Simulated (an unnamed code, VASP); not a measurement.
## Ba: VASP beside the unnamed code

```
CELL_PARAMETERS angstrom
0.00000 3.08027 3.08027
3.08027 0.00000 3.08027
3.08027 3.08027 0.00000
ATOMIC_POSITIONS crystal
Ba 0.00000 0.00000 0.00000
```

Alike in both runs: functional PBEsol; k mesh 12 × 12 × 12; occupations gaussian, width 0.1 eV; no spin polarisation.

The unnamed code relaxed the structure, and its values are those at the end. VASP's run is a single point on that final structure, the one shown.

|  | VASP | unnamed code |
| --- | --- | --- |
| version | VASP 6.6.1 | unnamed code |
| potentials or method | VASP PAW PBE potentials, release 64 (Ba_sv) | scalar-relativistic, plane waves, PAW |
| plane-wave cutoff (eV) | 500 | 420 |
| valence electrons in the cell | 10 | 10 |

```tsv
	VASP	unnamed code	unnamed code less VASP
gap on the k mesh at the Fermi level (eV)	none	none	-
pressure (GPa)	0.1	0.0	-0.08
```

VASP's potentials were made for PBE, not for PBEsol. A gap of «none» marks a metal or a gap that the smearing closes. The functional is the same, so the differences come from potentials, cutoffs and numerics.

Neither program's run includes spin-orbit coupling.

Time and hardware:

|  | VASP | unnamed code |
| --- | --- | --- |
| wall time | not given | 14 s |
| run on | 1 core | 1 thread |
| processor | Intel Xeon 8259CL | Arm Neoverse V1 |
| launch command | `mpirun -np 1 vasp_std > vasp.out` | `dft run input.yaml --threads 1 --pin off --max-ram 2560MiB --backend cpu --events-out ev --progress --plain --runs-dir out` |

Each run was timed once on a shared host, so it is rough. The unnamed code's time covers its whole relaxation, of 4 steps. The unnamed code was a development build.
